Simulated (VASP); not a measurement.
# Fe in VASP: notebook, part 2 of 2

VASP 6.6.1. Earlier steps stand in the parts before.

### Step 4. Single point, PBEsol, collinear spin, ferromagnetic start

The input, INCAR:

```
ALGO     = Normal         # electronic algorithm
DIPOL    = 0.5 0.5 0.500
EDIFF    = 1E-6           # SCF threshold, eV
ENCUT    = 520            # plane-wave cutoff, eV
GGA      = PS             # functional
IDIPOL   = 3            
ISIF     = 2              # what is computed and relaxed
ISMEAR   = -1             # smearing method
ISPIN    = 2              # spin polarisation
LASPH    = T              # aspherical terms in the spheres
LCHARG   = F              # write CHGCAR
LDIPOL   = T            
LMAXMIX  = 4              # l up to which the mixer works
LORBIT   = 11             # projections on sites
LREAL    = F              # projectors in reciprocal space
LWAVE    = F              # write WAVECAR
MAGMOM   = 2.5 2.5 2.5    # initial moments
NBANDS   = 23             # bands
NELM     = 150            # most SCF steps
PREC     = Accurate       # precision mode
SIGMA    = 0.08           # smearing width, eV
```

The input, KPOINTS:

```
k-points
0
Gamma
  11 11 1
```

The input, POSCAR:

```
Fe
1.0
    3.9430112925      0.0000000000      0.0000000000
   -1.9715056462      3.4147479467      0.0000000000
    0.0000000000      0.0000000000     17.6097000000
Fe
3
Direct
    0.1666666667      0.3333333333      0.4762801342
    0.5000000000      1.0000000000      0.4999999950
    0.8333333333      0.6666666667      0.5237198708
```

Potentials or basis: VASP PAW PBE potentials, release 64 (Fe).

Command:

```
cat potpaw_PBE.64/Fe/POTCAR > POTCAR
mpirun -np 1 vasp_std > vasp.out
```

OUTCAR:

```text
EDIFF = 1E-6
   ENCUT = 520
   GGA = PS
   ISIF = 2
   ISMEAR = -1
   ISPIN = 2
   LASPH = T
   LORBIT = 11
   LREAL = F
   NELM = 150
   PREC = Accurate

 ion  position               nearest neighbor table
   1  0.167  0.333  0.476-   2 2.31   2 2.31   2 2.31   3 2.42   3 2.42   3 2.42
   2  0.500  0.000  0.500-   1 2.31   1 2.31   1 2.31   3 2.31   3 2.31   3 2.31
   3  0.833  0.667  0.524-   2 2.31   2 2.31   2 2.31   1 2.42   1 2.42   1 2.42

  LATTYP: Found a hexagonal cell.
 ALAT       =     3.9430112925
 C/A-ratio  =     4.4660536564

  Lattice vectors:

 A1 = (   3.9430112925,   0.0000000000,   0.0000000000)
 A2 = (  -1.9715056462,   3.4147479467,   0.0000000000)
 A3 = (   0.0000000000,   0.0000000000,  17.6097000000)

Analysis of symmetry for initial positions (statically):
=====================================================================
 Subroutine PRICEL returns:
 Original cell was already a primitive cell.

 Routine SETGRP: Setting up the symmetry group for a
 hexagonal supercell.

 Subroutine GETGRP returns: Found 12 space group operations
 (whereof  4 operations were pure point group operations)
 out of a pool of 24 trial point group operations.

The static configuration has the point symmetry C_2h.
 The point group associated with its full space group is D_3d.

Analysis of symmetry for dynamics (positions and initial velocities):
=====================================================================
 Subroutine PRICEL returns:
 Original cell was already a primitive cell.

 Routine SETGRP: Setting up the symmetry group for a
 hexagonal supercell.

 Subroutine GETGRP returns: Found 12 space group operations
 (whereof  4 operations were pure point group operations)
 out of a pool of 24 trial point group operations.

The dynamic configuration has the point symmetry C_2h.
 The point group associated with its full space group is D_3d.

Analysis of structural, dynamic, and magnetic symmetry:
=====================================================================
 Subroutine PRICEL returns:
 Original cell was already a primitive cell.

 Routine SETGRP: Setting up the symmetry group for a
 hexagonal supercell.

 Subroutine GETGRP returns: Found 12 space group operations
 (whereof  4 operations were pure point group operations)
 out of a pool of 24 trial point group operations.

The overall configuration has the point symmetry C_2h.
 The point group associated with its full space group is D_3d.

 Subroutine INISYM returns: Found 12 space group operations
 (whereof  4 operations are pure point group operations),
 and found     1 'primitive' translations

----------------------------------------------------------------------------------------

                                     Primitive cell

  volume of cell :     237.1039

  direct lattice vectors                    reciprocal lattice vectors
     3.943011293  0.000000000  0.000000000     0.253613273  0.146423692  0.000000000
    -1.971505646  3.414747947  0.000000000     0.000000000  0.292847383  0.000000000
     0.000000000  0.000000000 17.609700000     0.000000000  0.000000000  0.056786885
[... 76 lines left out ...]
   NELM   =    150;   NELMIN=  2; NELMDL= -5     # of ELM steps
   EDIFF  = 0.1E-05   stopping-criterion for ELM
   LREAL  =      F    real-space projection
   EDIFFG = 0.1E-04   stopping-criterion for IOM
   NSW    =      0    number of steps for IOM
   IBRION =     -1    ionic relax: 0-MD 1-quasi-New 2-CG
   NFREE  =      0    steps in history (QN), initial steepest desc. (CG)
   ISIF   =      2    stress and relaxation
   ISYM   =      2    0-nonsym 1-usesym 2-fastsym
   POTIM  = 0.5000    time-step for ionic-motion
   TEBEG  =    0.0;   TEEND  =   0.0 temperature during run
   PSTRESS=    0.0 pullay stress
   NELECT =      24.0000    total number of electrons
   NUPDOWN=      -1.0000    fix difference up-down
   EMIN   =  10.00;   EMAX   =-10.00  energy-range for DOS
   EFERMI =   0.00;   METHOD = LEGACY
   ISMEAR =    -1;   SIGMA  =   0.08  broadening in eV -4-tet -1-fermi 0-gaus
   EFERMI_NEDOS =   21; number of points for ismear=-14 and -15
   IALGO  =     38    algorithm
   IMIX   =      4    mixing-type and parameters
     AMIX     =   0.40;   BMIX     =  1.00
     AMIX_MAG =   1.60;   BMIX_MAG =  1.00
  volume/ion in A,a.u.               =      79.03       533.35
  Fermi-wavevector in a.u.,A,eV,Ry     =   0.762955  1.441776  7.919960  0.582101
  Thomas-Fermi vector in A             =   1.862531
   LORBIT       =     11    0 simple, 1 ext, 2 COOP (PROOUT), +10 PAW based schemes
   GGA     = PS    functional components
   LHFCALC =     F    Hartree Fock is set to
   AEXX    =    0.0000 exact exchange contribution
   IVDW    =     0    specifies the selected vdW correction
   LEPSILON=     F    determine dielectric tensor
   LRPA    =     F    only Hartree local field effects (RPA)
 spin polarized calculation
  energy-cutoff  :      520.00
  volume of cell :      237.10
 maximum number of plane-waves:      6413
 NGX is ok and might be reduce to    30
   NGX = 15   NGY = 15   NGZ = 65

 dipolmoment           0.000000      0.000000     -0.000000 electrons x Angstroem

 number of electron      23.9999984 magnetization       7.2825067

 dipolmoment           0.000000      0.000000      0.000000 electrons x Angstroem

 Free energy of the ion-electron system (eV)
  ---------------------------------------------------
  ext. energy  EPLUGINS =         0.00000000
  ---------------------------------------------------
  free energy    TOTEN  =       -21.82201081 eV

  energy without entropy =      -21.75541802  energy(sigma->0) =      -21.78871441

 E-fermi :  -3.1376     XC(G=0):  -2.9386

 val. band max:       -3.1586839659   @ k =   0.1818  -0.0000   0.0000
 cond. band min:      -3.1159152982   @ k =   0.2727   0.1818   0.0000
 fundamental gap:      0.0427686677
 Fermi energy:        -3.1375723824

 spin component 1

 k-point     1 :       0.0000    0.0000    0.0000
  band No.  band energies     occupation
      1      -9.3355      1.00000
      2      -6.7514      1.00000
      3      -6.7514      1.00000
      4      -6.2337      1.00000
      5      -6.2337      1.00000
      6      -5.6486      1.00000
[... 405 lines left out ...]
     22       4.7570      0.00000
     23       4.8004      0.00000
 Fermi energy:        -3.1375723824

 spin component 2

 k-point     1 :       0.0000    0.0000    0.0000
  band No.  band energies     occupation
      1      -8.7849      1.00000
      2      -4.9865      1.00000
      3      -4.9865      1.00000
      4      -4.3316      1.00000
      5      -4.3316      1.00000
      6      -3.9681      0.99997
[... 405 lines left out ...]
     22       4.8490      0.00000
     23       4.9054      0.00000

------------------------ aborting loop because EDIFF is reached ----------------------------------------

 vacuum level on the upper side and lower side of the slab       (xc-potential included)        -0.093        -0.093

  FORCE on cell =-STRESS in cart. coord.  units (eV):
  Direction    XX          YY          ZZ          XY          YZ          ZX
  --------------------------------------------------------------------------------------
  -------------------------------------------------------------------------------------
  Total       -0.3692675     -0.3692675      0.0230182     -0.0000000     -0.0000000     -0.0000000
  in kB       -2.4952440     -2.4952440      0.1555404     -0.0000000     -0.0000000     -0.0000000
  external PRESSURE =      -1.6116492 kB  Pullay stress =       0.0000000 kB

 VOLUME and BASIS-vectors are now :
 -----------------------------------------------------------------------------
  energy-cutoff  :      520.00
  volume of cell :      237.10
      direct lattice vectors                 reciprocal lattice vectors
     3.943011293  0.000000000  0.000000000     0.253613273  0.146423692  0.000000000
    -1.971505646  3.414747947  0.000000000     0.000000000  0.292847383  0.000000000
     0.000000000  0.000000000 17.609700000     0.000000000  0.000000000  0.056786885

 POSITION                                       TOTAL-FORCE (eV/Angst)
 -----------------------------------------------------------------------------------
      0.00000      1.13825      8.38715         0.000000      0.000000     -0.028518
      1.97151      0.00000      8.80485        -0.000000     -0.000000      0.000000
      1.97151      2.27650      9.22255        -0.000000      0.000000      0.028518
 -----------------------------------------------------------------------------------
    total drift:                               -0.000000      0.000000      0.000051

  FREE ENERGIE OF THE ION-ELECTRON SYSTEM (eV)
  ---------------------------------------------------
  free  energy   TOTEN  =       -21.8220108062 eV

  energy  without entropy=      -21.7554180190  energy(sigma->0) =      -21.78871441

 vacuum level on the upper side and lower side of the slab         1.465         1.465

 total charge

# of ion       s       p       d       tot
------------------------------------------
    1        0.528   0.388   6.250   7.166
    2        0.549   0.441   6.316   7.307
    3        0.528   0.388   6.250   7.166
--------------------------------------------------
tot          1.606   1.218  18.815  21.639

 magnetization (x)

# of ion       s       p       d       tot
------------------------------------------
    1        0.019  -0.012   2.477   2.484
    2        0.010   0.012   2.090   2.112
    3        0.019  -0.012   2.477   2.484
--------------------------------------------------
tot          0.048  -0.011   7.044   7.081
```

It took 4.9 min on 1 thread of AMD EPYC 7R13 (Zen 3), shared host; peak memory 0.44 GiB.

Results:

```yaml
Free_energy: -21.8220 eV
Largest_force: 0.029 eV/Å
Net_moment: 7.28 μB per cell
Site_moments: Fe +2.48, +2.11 (each value once) μB
Valence_electrons_inside_the_program's_atomic_spheres: Fe 7.17, 7.31 (each value once)
```

Forces on the atoms (eV/Å):
```
Fe   0.000  0.000 -0.029
Fe   0.000  0.000  0.000
Fe   0.000  0.000  0.029
```

Caveat: the PAW data sets were made with another functional, which shifts forces and pressure a little.

### Step 5. Single point, PBEsol, collinear spin, ferromagnetic start

The input, INCAR:

```
  PREC = Accurate
  ENCUT = 520
  EDIFF = 1E-7
  ISMEAR = -1
  SIGMA = 0.08
  LREAL = False
  LASPH = True
  NELM = 150
  ALGO = Normal
  ISIF = 2
  LWAVE = False
  LCHARG = False
  ISPIN = 2
  MAGMOM = 2.5 2.5 2.5
  LORBIT = 11
  LMAXMIX = 4
  LDIPOL = True
  IDIPOL = 3
  DIPOL = 0.5 0.5 0.500
  GGA = PS
  NBANDS = 23
  EFIELD = -0.1
```

The input, KPOINTS:

```
regular mesh
0
Gamma
  11 11 1
```

POSCAR is that of step 4.

Command:

```
cat potpaw_PBE.64/Fe/POTCAR > POTCAR
mpirun -np 1 vasp_std > vasp.out
```

It took 5.9 min on 1 thread of AMD EPYC 7R13 (Zen 3), shared host; peak memory 0.45 GiB.

The run converged. Its results:

```yaml
Free_energy: -21.8234 eV
Largest_force: 0.030 eV/Å
Net_moment: 7.28 μB per cell
Site_moments: Fe +2.48, +2.11, +2.49 μB
Valence_electrons_inside_the_program's_atomic_spheres: Fe 7.17, 7.31 (each value once)
```

Forces on the atoms (eV/Å):
```
Fe   0.000  0.000 -0.028
Fe   0.000  0.000 -0.002
Fe   0.000  0.000  0.030
```

Levels at points of the mesh, in eV from the Fermi level:
Spin up:
```tsv
k point	band 13	band 14	band 15	band 16	band 17	band 18	band 19	band 20
(0.00, 0.00, 0.00)	-1.08	-1.08	-0.71	-0.71	-0.22	3.96	4.79	5.15
```
Spin down:
```csv
k point,band 5,band 6,band 7,band 8,band 9,band 10,band 11,band 12
"(0.00, 0.00, 0.00)",-1.19,-0.83,-0.65,-0.65,-0.32,0.90,0.90,1.16
```

Caveat: the PAW data sets were made with another functional, which shifts forces and pressure a little.

### Step 6. Summary

| cell | electric field (eV/Å) | gap on the mesh (eV) | moment (μB) | largest force (eV/Å) |
| --- | --- | --- | --- | --- |
| a = 3.943, b = 3.943, c = 17.610 Å, angles 90.0, 90.0, 120.0°, 3 atoms, atomic positions A | - | none | 8.42 | 1.28 |
| a = 3.943, b = 3.943, c = 17.610 Å, angles 90.0, 90.0, 120.0°, 3 atoms, atomic positions B | - | none | 7.28 | 0.03 |
| a = 3.943, b = 3.943, c = 17.610 Å, angles 90.0, 90.0, 120.0°, 3 atoms, atomic positions B | -0.1 eV/Å | none | 7.28 | 0.03 |

Alike in all rows: task single point; level PBEsol; potentials or basis VASP PAW PBE potentials, release 64 (Fe); spin collinear, ferromagnetic start; k mesh 11 × 11 × 1; cutoff (eV) 520; smearing fermi-dirac 0.08 eV.

Caveats: the PAW data sets were made with another functional, which shifts forces and pressure a little.

Absolute energies hang on the potentials; compare differences alone.

The gap in the log of VASP goes by the Fermi energy; the results here count the filled bands.